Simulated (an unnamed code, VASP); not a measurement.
**One calculation of HfO2, two programs**

```
CELL_PARAMETERS angstrom
5.11800 0.00000 0.00000
0.00000 5.18570 0.00000
-0.85866 0.00000 5.05745
ATOMIC_POSITIONS crystal
Hf 0.27614 0.04021 0.20802
Hf 0.72386 0.54021 0.29198
Hf 0.72386 0.95979 0.79198
Hf 0.27614 0.45979 0.70802
O 0.44618 0.75935 0.48575
O 0.55382 0.25935 0.01425
O 0.55382 0.24065 0.51425
O 0.44618 0.74065 0.98575
O 0.08114 0.35929 0.31876
O 0.91886 0.85929 0.18124
O 0.91886 0.64071 0.68124
O 0.08114 0.14071 0.81876
```

Change from the starting cell: z stretched by -3 %, ions relaxed.

Alike in both runs: functional PBE; k mesh 6 × 6 × 6; occupations fermi-dirac, width 0.02 eV; no spin polarisation.

The unnamed code relaxed the structure, and its values are those at the end. VASP's run is a single point on that final structure, the one shown.

```csv
,VASP,unnamed code
version,VASP 6.6.1,unnamed code
potentials or method,"VASP PAW PBE potentials, release 64 (Hf_pv, O)","plane-wave PAW, scalar-relativistic"
plane-wave cutoff (eV),520,420
valence electrons in the cell,88,152
```

The unnamed code gave:

```
gap on the k mesh at the Fermi level (eV) : 4.27
pressure (GPa)                            : 9.8
rms of the force components (eV/Å)        : 0.009
```

Task: Which values does VASP return?

Result: gap on the k mesh at the Fermi level (eV): 4.24; pressure (GPa): 6.4; rms of the force components (eV/Å): 0.041.

With one functional, cell and mesh, what is left measures potentials, basis and numerics. VASP's potentials hold 88 valence electrons a cell and the unnamed code's 152, so a difference there can come from the potentials and not from the codes. The unnamed code's warnings: stress scf threshold loose.

Neither program's run includes spin-orbit coupling.

Time and hardware:

- unnamed code: 67 s of wall time on 4 threads of an Intel Xeon Platinum 8375C (Ice Lake), started by `dft run input.yaml --threads 4 --pin off --max-ram 8192MiB --backend cpu --events-out ev --progress --plain --runs-dir out`.

Each time is that of a single run on a host shared with other jobs, which can slow it. The unnamed code's time covers its whole relaxation, of 6 steps. The unnamed code was a development build.
